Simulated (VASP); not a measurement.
# CH3 in VASP: relaxation of the atoms with PBE+D3(BJ)

Aim: the relaxation of the atoms of CH3 with PBE+D3(BJ).

All numbers are computed with VASP 6.6.1; they aren't measurements. Logs are shortened: lines on timing, memory, paths and dates and some standing lists are left out, and cuts for length are marked.

## (1) The cell of the first run

The cell holds a molecule in a box, 4 atoms: a = 15.000 Å, b = 15.500 Å, c = 16.000 Å, α = 90.00°, β = 90.00°, γ = 90.00°.

## (2) Relaxation of the atoms, PBE+D3(BJ), collinear spin

The input, INCAR:

```
SYSTEM = H3C
ALGO = Normal ; EDIFF = 1E-6
EDIFFG = -0.01 ; ENCUT = 520
GGA = PE ; IBRION = 2
ISIF = 2 ; ISMEAR = 0
ISPIN = 2 ; ISYM = 0
IVDW = 12 ; LASPH = .TRUE.
LCHARG = .FALSE. ; LORBIT = 11
LREAL = .FALSE. ; LWAVE = .FALSE.
MAGMOM = 1 0 0 0 ; NELM = 150
NSW = 100 ; PREC = Accurate
SIGMA = 0.005
```

The input, KPOINTS:

```
k-points
0
G
  1 1 1
  0 0 0
```

The input, POSCAR:

```
H3C
1.0
   15.0000000000      0.0000000000      0.0000000000
    0.0000000000     15.5000000000      0.0000000000
    0.0000000000      0.0000000000     16.0000000000
C H
1 3
Direct
    0.5014835211      0.4989027168      0.4832930724
    0.5661714329      0.5008087349      0.5043764860
    0.4675019778      0.5559382305      0.5076522082
    0.4648430682      0.4443503177      0.5046782334
```

Potentials or basis: VASP PAW PBE potentials, release 64 (C, H).

On the command line:

```console
> cat potpaw_PBE.64/C/POTCAR potpaw_PBE.64/H/POTCAR > POTCAR
> mpirun -np 1 vasp_gam > vasp.out
```

OUTCAR:

```text
SYSTEM = H3C
   EDIFF = 1E-6
   EDIFFG = -0.01
   ENCUT = 520
   GGA = PE
   IBRION = 2
   ISIF = 2
   ISMEAR = 0
   ISPIN = 2
   ISYM = 0
   IVDW = 12
   LASPH = .TRUE.
   LORBIT = 11
   LREAL = .FALSE.
   NELM = 150
   NSW = 100
   PREC = Accurate
 IVDW          = 12

 ion  position               nearest neighbor table
   1  0.501  0.499  0.483-   2 1.03   4 1.06   3 1.09
   2  0.566  0.501  0.504-   1 1.03
   3  0.468  0.556  0.508-   1 1.09
   4  0.465  0.444  0.505-   1 1.06

IMPORTANT INFORMATION: All symmetrisations will be switched off!
NOSYMM: (Re-)initialisation of all symmetry stuff for point group C_1.

----------------------------------------------------------------------------------------

                                     Primitive cell

  volume of cell :    3720.0000

  direct lattice vectors                    reciprocal lattice vectors
    15.000000000  0.000000000  0.000000000     0.066666667  0.000000000  0.000000000
     0.000000000 15.500000000  0.000000000     0.000000000  0.064516129  0.000000000
     0.000000000  0.000000000 16.000000000     0.000000000  0.000000000  0.062500000

  length of vectors
    15.000000000 15.500000000 16.000000000     0.066666667  0.064516129  0.062500000

  position of ions in fractional coordinates (direct lattice)
     0.501483521  0.498902717  0.483293072
     0.566171433  0.500808735  0.504376486
     0.467501978  0.555938230  0.507652208
     0.464843068  0.444350318  0.504678233

  ion indices of the primitive-cell ions
   primitive index   ion index
                 1           1
                 2           2
                 3           3
                 4           4

----------------------------------------------------------------------------------------

 KPOINTS: k-points

Automatic generation of k-mesh.
 Grid dimensions read from file:
 generate k-points for:    1    1    1

 Generating k-lattice:

  Cartesian coordinates                     Fractional coordinates (reciprocal lattice)
     0.066666667  0.000000000  0.000000000     1.000000000  0.000000000  0.000000000
     0.000000000  0.064516129  0.000000000     0.000000000  1.000000000  0.000000000
     0.000000000  0.000000000  0.062500000     0.000000000  0.000000000  1.000000000

  Length of vectors
     0.066666667  0.064516129  0.062500000

  Shift w.r.t. Gamma in fractional coordinates (k-lattice)
     0.000000000  0.000000000  0.000000000

 Subroutine IBZKPT returns following result:
 ===========================================

 Found      1 irreducible k-points:

 Following reciprocal coordinates:
[... 40 lines left out ...]
     AMIX_MAG =   1.60;   BMIX_MAG =  1.00
  volume/ion in A,a.u.               =     930.00      6275.95
  Fermi-wavevector in a.u.,A,eV,Ry     =   0.202113  0.381937  0.555791  0.040849
  Thomas-Fermi vector in A             =   0.958629
   LORBIT       =     11    0 simple, 1 ext, 2 COOP (PROOUT), +10 PAW based schemes
   GGA     = PE    functional components
   LHFCALC =     F    Hartree Fock is set to
   AEXX    =    0.0000 exact exchange contribution
   IVDW    =    12    specifies the selected vdW correction
   LEPSILON=     F    determine dielectric tensor
   LRPA    =     F    only Hartree local field effects (RPA)
 conjugate gradient relaxation of ions
 spin polarized calculation
 Gauss-broadening in eV      SIGMA  =   0.01
  energy-cutoff  :      520.00
  volume of cell :     3720.00
 maximum number of plane-waves:     50071
 NGX is ok and might be reduce to   112

--------------------------------------- Ionic step        1  -------------------------------------------

 number of electron       6.9999998 magnetization       1.0000000

 Free energy of the ion-electron system (eV)
  ---------------------------------------------------
  ext. energy  EPLUGINS =         0.00000000
  ---------------------------------------------------
  free energy    TOTEN  =       -17.74677560 eV

  energy without entropy =      -17.74677560  energy(sigma->0) =      -17.74677560

------------------------ aborting loop because EDIFF is reached ----------------------------------------

 Edisp (eV)   -0.02321

 E8    (eV) :    -0.0059
[... 111 lines left out ...]
  FREE ENERGIE OF THE ION-ELECTRON SYSTEM (eV)
  ---------------------------------------------------
  free  energy   TOTEN  =       -17.9147133417 eV

  energy  without entropy=      -17.9147133417  energy(sigma->0) =      -17.91471334

[... ionic steps 4 to 17 ...]

--------------------------------------- Ionic step       18  -------------------------------------------

 number of electron       6.9999999 magnetization       1.0000000

------------------------ aborting loop because EDIFF is reached ----------------------------------------
[... 79 lines left out ...]
--------------------------------------- Ionic step       20  -------------------------------------------

 number of electron       6.9999999 magnetization       1.0000000

 Free energy of the ion-electron system (eV)
  ---------------------------------------------------
  ext. energy  EPLUGINS =         0.00000000
  ---------------------------------------------------
  free energy    TOTEN  =       -18.16701882 eV

  energy without entropy =      -18.16701882  energy(sigma->0) =      -18.16701882

 E-fermi :  -5.3412     XC(G=0):  -0.1809

 val. band max:       -5.4006156046   @ k =   0.0000   0.0000   0.0000
 cond. band min:      -2.8765198864   @ k =   0.0000   0.0000   0.0000
 fundamental gap:      2.5240957182
 Fermi energy:        -5.3411905299

 spin component 1

 k-point     1 :       0.0000    0.0000    0.0000
  band No.  band energies     occupation
      1     -16.8371      1.00000
      2     -10.1860      1.00000
      3     -10.1853      1.00000
      4      -5.4006      1.00000
      5      -0.4761      0.00000
      6       0.2177      0.00000
      7       0.4136      0.00000
      8       0.4238      0.00000
 Fermi energy:        -5.3411905299

 spin component 2

 k-point     1 :       0.0000    0.0000    0.0000
  band No.  band energies     occupation
      1     -15.9015      1.00000
      2      -9.9227      1.00000
      3      -9.9220      1.00000
      4      -2.8765      0.00000
      5      -0.2593      0.00000
      6       0.2677      0.00000
      7       0.4925      0.00000
      8       0.5218      0.00000
[... 33 lines left out ...]
  FREE ENERGIE OF THE ION-ELECTRON SYSTEM (eV)
  ---------------------------------------------------
  free  energy   TOTEN  =       -18.1901239695 eV

  energy  without entropy=      -18.1901239695  energy(sigma->0) =      -18.19012397

 reached required accuracy - stopping structural energy minimisation

 total charge

# of ion       s       p       d       tot
------------------------------------------
    1        0.851   1.662   0.000   2.513
    2        0.639   0.048   0.000   0.688
    3        0.639   0.048   0.000   0.688
    4        0.639   0.048   0.000   0.688
--------------------------------------------------
tot          2.769   1.806   0.000   4.575

 magnetization (x)

# of ion       s       p       d       tot
------------------------------------------
    1        0.029   0.447   0.000   0.476
    2       -0.015   0.008   0.000  -0.007
    3       -0.015   0.008   0.000  -0.007
    4       -0.015   0.008   0.000  -0.007
--------------------------------------------------
tot         -0.017   0.471   0.000   0.454
```

OSZICAR:

```text
N       E                     dE             d eps       ncg     rms          rms(c)
[... 314 lines left out ...]
DAV:   1    -0.181670218547E+02    0.37289E-06   -0.92399E-04    40   0.270E-01    0.100E-02
DAV:   2    -0.181670088224E+02    0.13032E-04   -0.17641E-05    48   0.338E-02    0.523E-03
DAV:   3    -0.181670143332E+02   -0.55108E-05   -0.16942E-06    56   0.125E-02    0.274E-03
DAV:   4    -0.181670139945E+02    0.33871E-06   -0.52186E-07    56   0.606E-03
  19 F= -.18190119E+02 E0= -.18190119E+02  d E =0.794853E-05  mag=     1.0000
       N       E                     dE             d eps       ncg     rms          rms(c)
DAV:   1    -0.181670191941E+02   -0.48609E-05   -0.13210E-04    56   0.102E-01    0.391E-03
DAV:   2    -0.181670188194E+02    0.37477E-06   -0.24122E-06    40   0.128E-02
  20 F= -.18190124E+02 E0= -.18190124E+02  d E =0.301581E-05  mag=     1.0000
```

CONTCAR:

```text
H3C
   1.00000000000000
    15.0000000000000000    0.0000000000000000    0.0000000000000000
     0.0000000000000000   15.5000000000000000    0.0000000000000000
     0.0000000000000000    0.0000000000000000   16.0000000000000000
  C               H
     1     3
Direct
     0.5000009248223776    0.5000004321324255    0.4998851934468790
     0.5724232520954226    0.4994634402629847    0.4991326546628136
     0.4642913273912558    0.5609494368632767    0.5019197483299865
     0.4632844956909369    0.4395866906413113    0.4990624035603205

  0.00000000E+00  0.00000000E+00  0.00000000E+00
  0.00000000E+00  0.00000000E+00  0.00000000E+00
  0.00000000E+00  0.00000000E+00  0.00000000E+00
  0.00000000E+00  0.00000000E+00  0.00000000E+00
```

It took 2.5 h on 1 thread of Intel Xeon Platinum 8259CL at 2.50GHz (Skylake/Cascade Lake), shared host; peak memory 3.5 GiB.

Results:

- Free energy: -18.1901 eV
- Energy gained by relaxing: 105.0 meV/atom
- Ionic steps: 20
- Largest force after relaxing: 0.006 eV/Å
- Gap between the frontier levels: 2.52 eV
- Net moment: 1.00 μB per cell
- Site moments: C +0.48; H -0.01 μB
- Valence electrons inside the program's atomic spheres: C 2.51; H 0.69
- Dispersion energy per atom: -0.006 eV

Forces in eV/Å, atoms in the order of the input:
```
C   -0.002  0.002  0.006
H   -0.004  0.000 -0.002
H    0.003 -0.005 -0.002
H    0.003  0.003 -0.002
```

The path:
```csv
step,energy change (eV),largest force (eV/Å),pressure (GPa)
1,0.0000,2.7866,0.06
2,0.1638,5.9837,-0.01
3,-0.1447,1.8967,0.02
4,-0.3101,1.2526,-0.03
5,-0.3108,1.2450,-0.04
6,-0.3965,0.7556,-0.01
7,-0.4030,1.0916,0.00
8,-0.3499,2.9111,0.01
9,-0.4174,0.1664,0.00
10,-0.4190,0.1150,0.00
11,-0.4194,0.1020,-0.01
12,-0.4198,0.1732,0.00
13,-0.4199,0.1163,0.00
14,-0.4199,0.1330,0.00
15,-0.4201,0.0154,0.00
16,-0.4201,0.0153,0.00
17,-0.4201,0.0173,0.00
18,-0.4201,0.0152,0.00
19,-0.4201,0.0141,0.00
20,-0.4201,0.0065,0.00
```

Final structure:
```
C H
1.0
    15.00000    0.00000    0.00000
     0.00000   15.50000    0.00000
     0.00000    0.00000   16.00000
C H
1 3
Direct
  0.50000 0.50000 0.49989
  0.57242 0.49946 0.49913
  0.46429 0.56095 0.50192
  0.46328 0.43959 0.49906
```

Levels at points of the mesh, in eV from the valence-band top:
Spin up:
```csv
k point,band 1,band 2,band 3,band 4,band 5,band 6,band 7,band 8
"(0.00, 0.00, 0.00)",-11.44,-4.79,-4.78,0.00,4.92,5.62,5.81,5.82
```
Spin down:
```csv
k point,band 1,band 2,band 3,band 4,band 5,band 6
"(0.00, 0.00, 0.00)",-10.50,-4.52,-4.52,2.52,5.14,5.67
```
